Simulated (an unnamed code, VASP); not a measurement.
# InSe in VASP and in the unnamed code

POSCAR

```
InSe
1.0
    2.0132454191      1.1623477847      8.4958956687
   -2.0132454191      1.1623477847      8.4958956687
    0.0000000000     -2.3246955694      8.4958956687
In Se
2 2
Direct
    0.8886000000      0.8886000000      0.8886000000
    0.0000000000      0.0000000000      0.0000000000
    0.1719000000      0.1719000000      0.1719000000
    0.3835000000      0.3835000000      0.3835000000
```

The input INCAR.step1:

```
PREC = Accurate
ENCUT = 520
ISMEAR = -1
SIGMA = 0.05
LREAL = False
LASPH = True
NELM = 60
NBANDS = 27
GGA = PE
ALGO = Normal
EDIFF = 1E-4
LWAVE = True
LCHARG = False
```

INCAR.step2

```
PREC = Accurate
ENCUT = 520
EDIFF = 1E-6
ISMEAR = -1
SIGMA = 0.05
LREAL = False
LASPH = True
NELM = 60
ALGO = Normal
ISIF = 2
LWAVE = False
LCHARG = False
METAGGA = R2SCAN
LMIXTAU = True
NBANDS = 27
ISTART = 1
```

File KPOINTS:

```
regular mesh
0
Gamma
  8 8 8
```

input.yaml

```yaml
crystal:
  lattice:
    - [2.0132454191, 1.1623477847, 8.4958956687]
    - [-2.0132454191, 1.1623477847, 8.4958956687]
    - [0.0, -2.3246955694, 8.4958956687]
  atoms:
    - { symbol: In, position: [0.8886, 0.8886, 0.8886] }
    - { symbol: In, position: [0.0, 0.0, 0.0] }
    - { symbol: Se, position: [0.1719, 0.1719, 0.1719] }
    - { symbol: Se, position: [0.3835, 0.3835, 0.3835] }
hamiltonian:
  xc: r2scan
  pseudopotentials: { kind: paw }
kpoints:
  mp_grid: { grid: [8, 8, 8] }
scf:
  occupations: { method: fermi_dirac, width: 0.05 }
output:
  forces: true
  stress: true
  eigenvalues: true
```

Alike in both runs: task single point; functional r2SCAN; k mesh 8 × 8 × 8; occupations fermi-dirac, width 0.05 eV; no spin polarisation.

```csv
,VASP,unnamed code
version,VASP 6.6.1,unnamed code
potentials or method,"VASP PAW PBE potentials, release 64 (In_d, Se)",unnamed-code PAW
plane-wave cutoff (eV),520,500
valence electrons in the cell,38,58
```

```tsv
	VASP	unnamed code	unnamed code less VASP
gap on the k mesh at the Fermi level (eV)	0.80	0.81	+0.009
least direct gap on the mesh (eV)	0.80	0.81	+0.009
pressure (GPa)	0.1	0.0	-0.02
traceless stress, the component that is largest in VASP (GPa)	-0.66	-0.66	-0.005
rms of the force components (eV/Å)	0.081	0.081	0.0000
```

VASP's potentials were made for PBE, not for r2SCAN. Atom by atom the forces differ by 0.007 eV/Å (rms over components). VASP's potentials hold 38 valence electrons a cell and the unnamed code's 58, so a difference there can come from the potentials and not from the codes.

Run times:

|  | VASP | unnamed code |
| --- | --- | --- |
| wall time | not given | 12 s |
| run on | 1 core | 2 threads |
| processor | Intel Xeon 6975P-C (Granite Rapids) | Intel Xeon Platinum 8581C (Emerald Rapids) |
| launch command | `mpirun -np 1 vasp_std > vasp.out` | `dft run input.yaml --threads 2 --pin off --max-ram 5120MiB --backend cpu --events-out ev --progress --plain --runs-dir out` |

Each time is that of a single run on a shared host, so it is rough. A time includes anything else that the run computed. The unnamed code was a development build.
